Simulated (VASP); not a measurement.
# HRh8 (Fm-3m) in VASP: notebook, part 2 of 2

VASP 6.6.1. Earlier steps stand in the parts before.

## (4) Relaxation of cell and atoms, PBE

This run uses another cell than the first one, of 12.49 Å³/atom.

Contents of INCAR:

```
ALGO = Normal
EDIFF = 1E-7
EDIFFG = -0.0325
ENCUT = 600
GGA = PE
IBRION = 2
ISIF = 3
ISMEAR = 0
LASPH = True
LCHARG = False
LREAL = False
LWAVE = False
NELM = 100
NSW = 90
PREC = Accurate
SIGMA = 0.1
```

Contents of KPOINTS:

```
k-points
0
Gamma
  4 4 4
```

Contents of POSCAR:

```
HRh8
1.0
    0.0000000000      3.8303804066      3.8303804066
    3.8303804066      0.0000000000      3.8303804066
    3.8303804066      3.8303804066      0.0000000000
Rh H
8 1
Direct
    0.0000000000      0.0000000000      0.0000000000
    0.0000000000      0.0000000000      0.5000000000
    0.0000000000      0.5000000000      0.0000000000
    0.0000000000      0.5000000000      0.5000000000
    0.5000000000      0.0000000000      0.0000000000
    0.5000000000      0.0000000000      0.5000000000
    0.5000000000      0.5000000000      0.0000000000
    0.5000000000      0.5000000000      0.5000000000
    0.2500000000      0.2500000000      0.2500000000
```

Potentials or basis: VASP PAW PBE potentials, release 64 (Rh_pv, H).

The run is started by

```
$ cat potpaw_PBE.64/Rh_pv/POTCAR potpaw_PBE.64/H/POTCAR > POTCAR
$ mpirun -np 1 vasp_std > vasp.out
```

OUTCAR:

```text
EDIFF = 1E-7
   EDIFFG = -0.0325
   ENCUT = 600
   GGA = PE
   IBRION = 2
   ISIF = 3
   ISMEAR = 0
   LASPH = True
   LREAL = False
   NELM = 100
   NSW = 90
   PREC = Accurate

 ion  position               nearest neighbor table
   1  0.000  0.000  0.000-   2 2.71   3 2.71   5 2.71   2 2.71   4 2.71   6 2.71   3 2.71   4 2.71
                             7 2.71   5 2.71   6 2.71   7 2.71
   2  0.000  0.000  0.500-   9 1.92   4 2.71   6 2.71   1 2.71   1 2.71   3 2.71   5 2.71   3 2.71
                             4 2.71   8 2.71   5 2.71   6 2.71   8 2.71
   3  0.000  0.500  0.000-   9 1.92   4 2.71   7 2.71   1 2.71   2 2.71   4 2.71   8 2.71   1 2.71
                             2 2.71   5 2.71   5 2.71   7 2.71   8 2.71
   4  0.000  0.500  0.500-   9 1.92   3 2.71   8 2.71   2 2.71   1 2.71   3 2.71   7 2.71   1 2.71
                             2 2.71   6 2.71   6 2.71   7 2.71   8 2.71
   5  0.500  0.000  0.000-   9 1.92   6 2.71   7 2.71   1 2.71   2 2.71   6 2.71   8 2.71   3 2.71
                             7 2.71   8 2.71   1 2.71   2 2.71   3 2.71
   6  0.500  0.000  0.500-   9 1.92   5 2.71   8 2.71   2 2.71   1 2.71   5 2.71   7 2.71   4 2.71
                             7 2.71   8 2.71   1 2.71   2 2.71   4 2.71
   7  0.500  0.500  0.000-   9 1.92   5 2.71   8 2.71   3 2.71   4 2.71   6 2.71   8 2.71   1 2.71
                             5 2.71   6 2.71   1 2.71   3 2.71   4 2.71
   8  0.500  0.500  0.500-   4 2.71   6 2.71   7 2.71   3 2.71   5 2.71   7 2.71   2 2.71   5 2.71
                             6 2.71   2 2.71   3 2.71   4 2.71
   9  0.250  0.250  0.250-   2 1.92   3 1.92   4 1.92   5 1.92   6 1.92   7 1.92

  LATTYP: Found a face centered cubic cell.
 ALAT       =     7.6607608132

  Lattice vectors:

 A1 = (   0.0000000000,   3.8303804066,   3.8303804066)
 A2 = (   3.8303804066,   0.0000000000,   3.8303804066)
 A3 = (   3.8303804066,   3.8303804066,   0.0000000000)

Analysis of symmetry for initial positions (statically):
=====================================================================
 Subroutine PRICEL returns:
 Original cell was already a primitive cell.

 Routine SETGRP: Setting up the symmetry group for a
 face centered cubic supercell.

 Subroutine GETGRP returns: Found 48 space group operations
 (whereof 24 operations were pure point group operations)
 out of a pool of 48 trial point group operations.
[... 128 lines left out ...]
   EFERMI =   0.00;   METHOD = LEGACY
   ISMEAR =     0;   SIGMA  =   0.10  broadening in eV -4-tet -1-fermi 0-gaus
   EFERMI_NEDOS =   21; number of points for ismear=-14 and -15
   IALGO  =     38    algorithm
   IMIX   =      4    mixing-type and parameters
     AMIX     =   0.40;   BMIX     =  1.00
     AMIX_MAG =   1.60;   BMIX_MAG =  1.00
  volume/ion in A,a.u.               =      12.49        84.28
  Fermi-wavevector in a.u.,A,eV,Ry     =   1.677843  3.170664 38.302549  2.815158
  Thomas-Fermi vector in A             =   2.762038
   LORBIT       =      0    0 simple, 1 ext, 2 COOP (PROOUT), +10 PAW based schemes
   GGA     = PE    functional components
   LHFCALC =     F    Hartree Fock is set to
   AEXX    =    0.0000 exact exchange contribution
   IVDW    =     0    specifies the selected vdW correction
   LEPSILON=     F    determine dielectric tensor
   LRPA    =     F    only Hartree local field effects (RPA)
 conjugate gradient relaxation of ions
 non-spin polarized calculation
 Gauss-broadening in eV      SIGMA  =   0.10
  energy-cutoff  :      600.00
  volume of cell :      112.40
 maximum number of plane-waves:      3812
 NGX is ok and might be reduce to    48

--------------------------------------- Ionic step        1  -------------------------------------------

 number of electron     121.0000003 magnetization

 Free energy of the ion-electron system (eV)
  ---------------------------------------------------
  ext. energy  EPLUGINS =         0.00000000
  ---------------------------------------------------
  free energy    TOTEN  =       -60.89510402 eV

  energy without entropy =      -60.81751032  energy(sigma->0) =      -60.85630717

------------------------ aborting loop because EDIFF is reached ----------------------------------------

  FORCE on cell =-STRESS in cart. coord.  units (eV):
  Direction    XX          YY          ZZ          XY          YZ          ZX
  --------------------------------------------------------------------------------------
  -------------------------------------------------------------------------------------
  Total        4.8728807      4.8728807      4.8728807      0.0000000      0.0000000      0.0000000
  in kB       69.4609386     69.4609386     69.4609386      0.0000000      0.0000000      0.0000000
  external PRESSURE =      69.4609386 kB  Pullay stress =       0.0000000 kB
[... 159 lines left out ...]
--------------------------------------- Ionic step        5  -------------------------------------------

 number of electron     121.0000006 magnetization

 Free energy of the ion-electron system (eV)
  ---------------------------------------------------
  ext. energy  EPLUGINS =         0.00000000
  ---------------------------------------------------
  free energy    TOTEN  =       -61.01473497 eV

  energy without entropy =      -60.93173628  energy(sigma->0) =      -60.97323562

 E-fermi :  11.3593     XC(G=0): -13.8205

 val. band max:       11.3585217181   @ k =   0.2500   0.0000   0.0000
 cond. band min:      11.3679638678   @ k =  -0.2500   0.2500   0.0000
 fundamental gap:      0.0094421497
 Fermi energy:        11.3592618160

 k-point     1 :       0.0000    0.0000    0.0000
  band No.  band energies     occupation
      1     -35.6882      2.00000
      2     -35.5785      2.00000
      3     -35.5785      2.00000
      4     -35.5785      2.00000
      5     -35.5734      2.00000
      6     -35.5734      2.00000
[... 625 lines left out ...]
  FREE ENERGIE OF THE ION-ELECTRON SYSTEM (eV)
  ---------------------------------------------------
  free  energy   TOTEN  =       -61.0147349666 eV

  energy  without entropy=      -60.9317362772  energy(sigma->0) =      -60.97323562

 reached required accuracy - stopping structural energy minimisation
```

OSZICAR:

```text
N       E                     dE             d eps       ncg     rms          rms(c)
DAV:   1     0.179214543746E+04    0.17921E+04   -0.78792E+04  1160   0.215E+03
DAV:   2     0.122251450850E+02   -0.17799E+04   -0.17396E+04  1208   0.663E+02
DAV:   3    -0.637581151583E+02   -0.75983E+02   -0.71519E+02  1248   0.141E+02
DAV:   4    -0.648505063116E+02   -0.10924E+01   -0.10904E+01  1192   0.176E+01
[... 60 lines left out ...]
DAV:   8    -0.610147359726E+02    0.10921E-05   -0.69389E-06  1208   0.166E-02    0.253E-03
DAV:   9    -0.610147357081E+02    0.26454E-06   -0.86336E-07  1000   0.405E-03    0.867E-04
DAV:  10    -0.610147351380E+02    0.57009E-06   -0.61913E-08   656   0.142E-03    0.251E-04
DAV:  11    -0.610147350132E+02    0.12474E-06   -0.71747E-09   576   0.548E-04    0.951E-05
DAV:  12    -0.610147349666E+02    0.46617E-07   -0.20052E-09   576   0.296E-04
   5 F= -.61014735E+02 E0= -.60973236E+02  d E =-.176924E-01
```

Wall time 4 min (1 thread of Intel Xeon 6975P-C (Granite Rapids), shared host); peak memory 0.37 GiB.

Results:

- Free energy: -61.0147 eV
- Relaxed volume: 12.79 Å³/atom
- Relaxed cell: a = 5.460 Å, b = 5.460 Å, c = 5.460 Å, α = 60.00°, β = 60.00°, γ = 60.00°
- Space group after relaxing (to 0.1 Å): Fm-3m (No. 225)
- Energy gained by relaxing: 13.3 meV/atom
- Ionic steps: 5
- Pressure after relaxing: 0.4 GPa
- Band gap on the k mesh: zero (an odd number of electrons rules out a gap without spin polarisation)

Step by step:
```
step  energy change (eV)  largest force (eV/Å)  pressure (GPa)  volume (Å³)
   1              0.0000                0.7170            6.95       112.40
   2              0.1126                0.0669          -11.35       121.44
   3             -0.1019                0.3260           -1.37       115.92
   4             -0.1019                0.3326           -1.22       115.85
   5             -0.1196                0.0247            0.39       115.08
```

Final structure:
```
Rh H
1.0
     0.00000    3.86057    3.86057
     3.86057    0.00000    3.86057
     3.86057    3.86057    0.00000
Rh H
8 1
Direct
  0.00000 0.00000 0.00000
  0.99603 0.99603 0.50397
  0.99603 0.50397 0.99603
  0.99603 0.50397 0.50397
  0.50397 0.99603 0.99603
  0.50397 0.99603 0.50397
  0.50397 0.50397 0.99603
  0.50000 0.50000 0.50000
  0.25000 0.25000 0.25000
```

## (5) Summary

```csv
task,cell,k mesh,cutoff (eV),gap on the mesh (eV),pressure (GPa)
single point,"a = 5.463 Å, angles 60.0°, 9 atoms, atomic positions A",4 × 4 × 4,520,none,0.0
single point,"a = 5.457 Å, angles 60.0°, 9 atoms, atomic positions B",8 × 8 × 8,520,none,0.0
relaxation of cell and atoms,"relaxed from a = 5.417 Å, angles 60.0°, 9 atoms, atomic positions C",4 × 4 × 4,600,none,0.4
```

Alike in all rows: level PBE; potentials or basis VASP PAW PBE potentials, release 64 (Rh_pv, H); no spin polarisation; smearing gaussian 0.1 eV.

Total energies depend on the potentials used, so only differences within one code and one set of settings carry meaning.
